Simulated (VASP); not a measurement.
# Ba4Er (P-62m) in VASP: single point with PBE

Aim: the single point of Ba4Er with PBE.

Program: VASP 6.6.1. These are calculated values, not measurements. Logs are shortened: lines on timing, memory, paths and dates and some standing lists are left out, and cuts for length are marked.

## (1) The cell of the first run

Symmetry: P-62m, No. 189, hexagonal system. Conventional cell: a = 7.874 Å, b = 7.874 Å, c = 6.460 Å, α = 90.00°, β = 90.00°, γ = 120.00°. Ba (site symmetry m2m) has 2 Er at 3.78 to 4.10 Å and 6 Ba at 3.95 to 4.97 Å within 5.0 Å. Within 4.2 Å of Ba (site symmetry -62m) lie 2 Er at 3.23 Å. Within 4.2 Å of Er (site symmetry -62m) lie 8 Ba at 3.23 to 4.10 Å.

The cell was generated, and may not be a known phase.

## (2) Single point, PBE

Contents of INCAR:

```
SYSTEM = Ba4Er
PREC = Accurate
ENCUT = 500
EDIFF = 1E-6
ISMEAR = 0
SIGMA = 0.2
LREAL = .FALSE.
LASPH = .TRUE.
NELM = 200
ALGO = Normal
ISIF = 2
LWAVE = .FALSE.
LCHARG = .TRUE.
GGA = PE
LELF = .TRUE.
LVHAR = .TRUE.
NBANDS = 32
GGA_COMPAT = .FALSE.
LMAXMIX = 6
```

Contents of KPOINTS:

```
regular mesh
0
G
  3 3 3
  0 0 0
```

Contents of POSCAR:

```
Ba4Er
1.0
    7.8737175967      0.0000000000      0.0000000000
   -3.9368587984      6.8188394610      0.0000000000
    0.0000000000      0.0000000000      6.4595556381
Ba Er
4 1
Direct
    0.4795457576      0.0000000000      0.5000000000
    0.0000000000      0.4795457576      0.5000000000
    0.5204542424      0.5204542424      0.5000000000
    0.0000000000      0.0000000000      0.0000000000
    0.0000000000      0.0000000000      0.5000000000
```

Potentials or basis: VASP PAW PBE potentials, release 64 (Ba_sv, Er_3), 4f in core.

Started as:

```sh
cat potpaw_PBE.64/Ba_sv/POTCAR potpaw_PBE.64/Er_3/POTCAR > POTCAR
mpirun -np 1 vasp_std > vasp.out
```

OUTCAR:

```text
SYSTEM = Ba4Er
   PREC = Accurate
   ENCUT = 500
   EDIFF = 1E-6
   ISMEAR = 0
   LREAL = .FALSE.
   LASPH = .TRUE.
   NELM = 200
   ISIF = 2
   GGA = PE

 ion  position               nearest neighbor table
   1  0.480  0.000  0.500-   5 3.78   2 3.95   2 3.95   3 3.95   3 3.95   5 4.10
   2  0.000  0.480  0.500-   5 3.78   3 3.95   1 3.95   3 3.95   1 3.95   5 4.10
   3  0.520  0.520  0.500-   5 3.78   2 3.95   2 3.95   1 3.95   1 3.95   5 4.10
   4  0.000  0.000  0.000-   5 3.23   5 3.23
   5  0.000  0.000  0.500-   4 3.23   4 3.23   1 3.78   3 3.78   2 3.78   1 4.10   3 4.10   2 4.10

  LATTYP: Found a hexagonal cell.
 ALAT       =     7.8737175967
 C/A-ratio  =     0.8203946305

  Lattice vectors:

 A1 = (   7.8737175967,   0.0000000000,   0.0000000000)
 A2 = (  -3.9368587984,   6.8188394610,   0.0000000000)
 A3 = (   0.0000000000,   0.0000000000,   6.4595556381)

Analysis of symmetry for initial positions (statically):
=====================================================================
 Subroutine PRICEL returns:
 Original cell was already a primitive cell.

 Routine SETGRP: Setting up the symmetry group for a
 hexagonal supercell.

 Subroutine GETGRP returns: Found 12 space group operations
 (whereof 12 operations were pure point group operations)
 out of a pool of 24 trial point group operations.

The static configuration has the point symmetry D_3h.

Analysis of symmetry for dynamics (positions and initial velocities):
=====================================================================
 Subroutine PRICEL returns:
 Original cell was already a primitive cell.

 Routine SETGRP: Setting up the symmetry group for a
 hexagonal supercell.

 Subroutine GETGRP returns: Found 12 space group operations
 (whereof 12 operations were pure point group operations)
 out of a pool of 24 trial point group operations.

The dynamic configuration has the point symmetry D_3h.

 Subroutine INISYM returns: Found 12 space group operations
 (whereof 12 operations are pure point group operations),
 and found     1 'primitive' translations

----------------------------------------------------------------------------------------

                                     Primitive cell

  volume of cell :     346.8111

  direct lattice vectors                    reciprocal lattice vectors
     7.873717597  0.000000000  0.000000000     0.127004809  0.073326261  0.000000000
    -3.936858798  6.818839461  0.000000000     0.000000000  0.146652521  0.000000000
     0.000000000  0.000000000  6.459555638     0.000000000  0.000000000  0.154809410

  length of vectors
     7.873717597  7.873717597  6.459555638     0.146652521  0.146652521  0.154809410

  position of ions in fractional coordinates (direct lattice)
     0.479545758  0.000000000  0.500000000
     0.000000000  0.479545758  0.500000000
     0.520454242  0.520454242  0.500000000
     0.000000000  0.000000000  0.000000000
     0.000000000  0.000000000  0.500000000

  ion indices of the primitive-cell ions
   primitive index   ion index
                 1           1
                 2           2
                 3           3
                 4           4
                 5           5

----------------------------------------------------------------------------------------

 KPOINTS: regular mesh

Automatic generation of k-mesh.
 Grid dimensions read from file:
 generate k-points for:    3    3    3

 Generating k-lattice:

  Cartesian coordinates                     Fractional coordinates (reciprocal lattice)
     0.042334936  0.024442087  0.000000000     0.333333333  0.000000000  0.000000000
     0.000000000  0.048884174  0.000000000     0.000000000  0.333333333  0.000000000
     0.000000000  0.000000000  0.051603137     0.000000000  0.000000000  0.333333333

  Length of vectors
     0.048884174  0.048884174  0.051603137

  Shift w.r.t. Gamma in fractional coordinates (k-lattice)
     0.000000000  0.000000000  0.000000000

 Subroutine IBZKPT returns following result:
 ===========================================

 Found      6 irreducible k-points:

 Following reciprocal coordinates:
            Coordinates               Weight
  0.000000  0.000000  0.000000      1.000000
  0.333333  0.000000  0.000000      6.000000
  0.333333  0.333333  0.000000      2.000000
  0.000000  0.000000  0.333333      2.000000
  0.333333  0.000000  0.333333     12.000000
  0.333333  0.333333  0.333333      4.000000
   k-points           NKPTS =      6   k-points in BZ     NKDIM =      6   number of bands    NBANDS=     32
   number of dos      NEDOS =    301   number of ions     NIONS =      5
   total plane-waves  NPLWV = 172800
   dimension x,y,z NGX =    60 NGY =   60 NGZ =   48
   dimension x,y,z NGXF=   120 NGYF=  120 NGZF=   96
   ions per type =               4   1
   NGX,Y,Z   is equivalent  to a cutoff of  12.67, 12.67, 12.35 a.u.
   NGXF,Y,Z  is equivalent  to a cutoff of  25.34, 25.34, 24.71 a.u.
 SYSTEM =  Ba4Er
   PREC   = accura    normal or accurate (medium, high low for compatibility)
   ISTART =      0    job   : 0-new  1-cont  2-samecut
   ICHARG =      2    charge: 1-file 2-atom 10-const
   ISPIN  =      1    spin polarized calculation?
   LNONCOLLINEAR =      F non collinear calculations
   LSORBIT =      F    spin-orbit coupling
   LASPH  =      T    aspherical Exc in radial PAW
   ENCUT  =  500.0 eV  36.75 Ry    6.06 a.u.  14.36 14.36 11.78*2*pi/ulx,y,z
   NELM   =    200;   NELMIN=  2; NELMDL= -5     # of ELM steps
   EDIFF  = 0.1E-05   stopping-criterion for ELM
   LREAL  =      F    real-space projection
   EDIFFG = 0.1E-04   stopping-criterion for IOM
   NSW    =      0    number of steps for IOM
   IBRION =     -1    ionic relax: 0-MD 1-quasi-New 2-CG
   NFREE  =      0    steps in history (QN), initial steepest desc. (CG)
   ISIF   =      2    stress and relaxation
   ISYM   =      2    0-nonsym 1-usesym 2-fastsym
   POTIM  = 0.5000    time-step for ionic-motion
   TEBEG  =    0.0;   TEEND  =   0.0 temperature during run
   PSTRESS=    0.0 pullay stress
   NELECT =      49.0000    total number of electrons
   NUPDOWN=      -1.0000    fix difference up-down
   EMIN   =  10.00;   EMAX   =-10.00  energy-range for DOS
   EFERMI =   0.00;   METHOD = LEGACY
   ISMEAR =     0;   SIGMA  =   0.20  broadening in eV -4-tet -1-fermi 0-gaus
   EFERMI_NEDOS =   21; number of points for ismear=-14 and -15
   IALGO  =     38    algorithm
   IMIX   =      4    mixing-type and parameters
     AMIX     =   0.40;   BMIX     =  1.00
     AMIX_MAG =   1.60;   BMIX_MAG =  1.00
  volume/ion in A,a.u.               =      69.36       468.08
  Fermi-wavevector in a.u.,A,eV,Ry     =   0.852660  1.611294  9.891830  0.727029
  Thomas-Fermi vector in A             =   1.968982
   LORBIT       =      0    0 simple, 1 ext, 2 COOP (PROOUT), +10 PAW based schemes
   GGA     = PE    functional components
   LHFCALC =     F    Hartree Fock is set to
   AEXX    =    0.0000 exact exchange contribution
   IVDW    =     0    specifies the selected vdW correction
   LEPSILON=     F    determine dielectric tensor
   LRPA    =     F    only Hartree local field effects (RPA)
 non-spin polarized calculation
 Gauss-broadening in eV      SIGMA  =   0.20
  energy-cutoff  :      500.00
  volume of cell :      346.81
 maximum number of plane-waves:      8825
 NGX is ok and might be reduce to    60

 number of electron      48.9999998 magnetization

 Free energy of the ion-electron system (eV)
  ---------------------------------------------------
  ext. energy  EPLUGINS =         0.00000000
  ---------------------------------------------------
  free energy    TOTEN  =        -8.90468321 eV

  energy without entropy =       -8.62582008  energy(sigma->0) =       -8.76525164

 E-fermi :   0.8432     XC(G=0):  -6.8002

 val. band max:        0.7691287620   @ k =   0.0000   0.0000   0.0000
 cond. band min:       0.8611573330   @ k =   0.3333   0.3333   0.3333
 fundamental gap:      0.0920285709
 Fermi energy:         0.8431509455

 k-point     1 :       0.0000    0.0000    0.0000
  band No.  band energies     occupation
      1     -28.0047      2.00000
      2     -27.9140      2.00000
      3     -27.9140      2.00000
      4     -27.6841      2.00000
      5     -24.5476      2.00000
      6     -24.4178      2.00000
[... 24 lines left out ...]
     31       2.3891      0.00000
     32       2.3892      0.00000

 k-point     2 :       0.3333    0.0000    0.0000
  band No.  band energies     occupation
      1     -27.9860      2.00000
      2     -27.9335      2.00000
      3     -27.9141      2.00000
      4     -27.6841      2.00000
      5     -24.5476      2.00000
      6     -24.4174      2.00000
[... 24 lines left out ...]
     31       1.8959      0.00000
     32       2.0414      0.00000

 k-point     3 :       0.3333    0.3333    0.0000
  band No.  band energies     occupation
      1     -27.9601      2.00000
      2     -27.9601      2.00000
      3     -27.9140      2.00000
      4     -27.6841      2.00000
      5     -24.5476      2.00000
      6     -24.4168      2.00000
[... 24 lines left out ...]
     31       1.9389      0.00000
     32       2.0159      0.00000

 k-point     4 :       0.0000    0.0000    0.3333
  band No.  band energies     occupation
      1     -28.0046      2.00000
      2     -27.9140      2.00000
      3     -27.9140      2.00000
      4     -27.6975      2.00000
      5     -24.5164      2.00000
      6     -24.4177      2.00000
[... 24 lines left out ...]
     31       2.4069      0.00000
     32       2.4139      0.00000

 k-point     5 :       0.3333    0.0000    0.3333
  band No.  band energies     occupation
      1     -27.9860      2.00000
      2     -27.9335      2.00000
      3     -27.9141      2.00000
      4     -27.6975      2.00000
      5     -24.5164      2.00000
      6     -24.4173      2.00000
[... 24 lines left out ...]
     31       2.2605      0.00000
     32       2.3741      0.00000

 k-point     6 :       0.3333    0.3333    0.3333
  band No.  band energies     occupation
      1     -27.9600      2.00000
      2     -27.9600      2.00000
      3     -27.9140      2.00000
      4     -27.6975      2.00000
      5     -24.5163      2.00000
      6     -24.4167      2.00000
[... 24 lines left out ...]
     31       1.9333      0.00000
     32       2.0384      0.00000

------------------------ aborting loop because EDIFF is reached ----------------------------------------

  FORCE on cell =-STRESS in cart. coord.  units (eV):
  Direction    XX          YY          ZZ          XY          YZ          ZX
  --------------------------------------------------------------------------------------
  -------------------------------------------------------------------------------------
  Total        1.0195203      1.0195203      1.8354715     -0.0000000      0.0000000      0.0000000
  in kB        4.7099199      4.7099199      8.4794030     -0.0000000      0.0000000      0.0000000
  external PRESSURE =       5.9664143 kB  Pullay stress =       0.0000000 kB

 VOLUME and BASIS-vectors are now :
 -----------------------------------------------------------------------------
  energy-cutoff  :      500.00
  volume of cell :      346.81
      direct lattice vectors                 reciprocal lattice vectors
     7.873717597  0.000000000  0.000000000     0.127004809  0.073326261  0.000000000
    -3.936858798  6.818839461  0.000000000     0.000000000  0.146652521  0.000000000
     0.000000000  0.000000000  6.459555638     0.000000000  0.000000000  0.154809410

 POSITION                                       TOTAL-FORCE (eV/Angst)
 -----------------------------------------------------------------------------------
      3.77581      0.00000      3.22978         0.051575      0.000000      0.000000
     -1.88790      3.26995      3.22978        -0.025788      0.044665      0.000000
      2.04895      3.54889      3.22978        -0.025788     -0.044665     -0.000000
      0.00000      0.00000      0.00000        -0.000000      0.000000      0.000000
      0.00000      0.00000      3.22978        -0.000000     -0.000000      0.000000
 -----------------------------------------------------------------------------------
    total drift:                               -0.000000     -0.000000      0.000000

  FREE ENERGIE OF THE ION-ELECTRON SYSTEM (eV)
  ---------------------------------------------------
  free  energy   TOTEN  =        -8.9046832061 eV

  energy  without entropy=       -8.6258200771  energy(sigma->0) =       -8.76525164
```

Wall time 56 s (1 thread of AMD EPYC 9R45 (Zen 5), shared host); peak memory 0.41 GiB.

Results:

| Item | Value |
| --- | --- |
| Free energy | -8.9047 eV |
| Pressure | 0.6 GPa |
| Largest force | 0.052 eV/Å |
| Band gap on the k mesh | zero (an odd number of electrons rules out a gap without spin polarisation) |

Forces in eV/Å, atoms in the order of the input:
```
Ba   0.052  0.000  0.000
Ba  -0.026  0.045  0.000
Ba  -0.026 -0.045  0.000
Ba   0.000  0.000  0.000
Er   0.000  0.000  0.000
```

Stress tensor (GPa, compression positive):
```
0.47 0.00 0.00
0.00 0.47 0.00
0.00 0.00 0.85
```

Levels at points of the mesh, in eV from the Fermi level:
| k point | band 21 | band 22 | band 23 | band 24 | band 25 | band 26 | band 27 | band 28 |
| --- | --- | --- | --- | --- | --- | --- | --- | --- |
| (0.00, 0.00, 0.00) | -1.15 | -0.56 | -0.56 | -0.50 | -0.50 | -0.07 | 0.05 | 0.44 |

Caveat: spin-orbit coupling is left out, which moves the levels of the heavy elements; the 4f electrons are frozen in the core, so they carry no moment and show no levels. Spin polarisation is off, so any magnetic state and its effect on volume and gap are missing.

The gap in the log of VASP goes by the Fermi energy; the results here count the filled bands.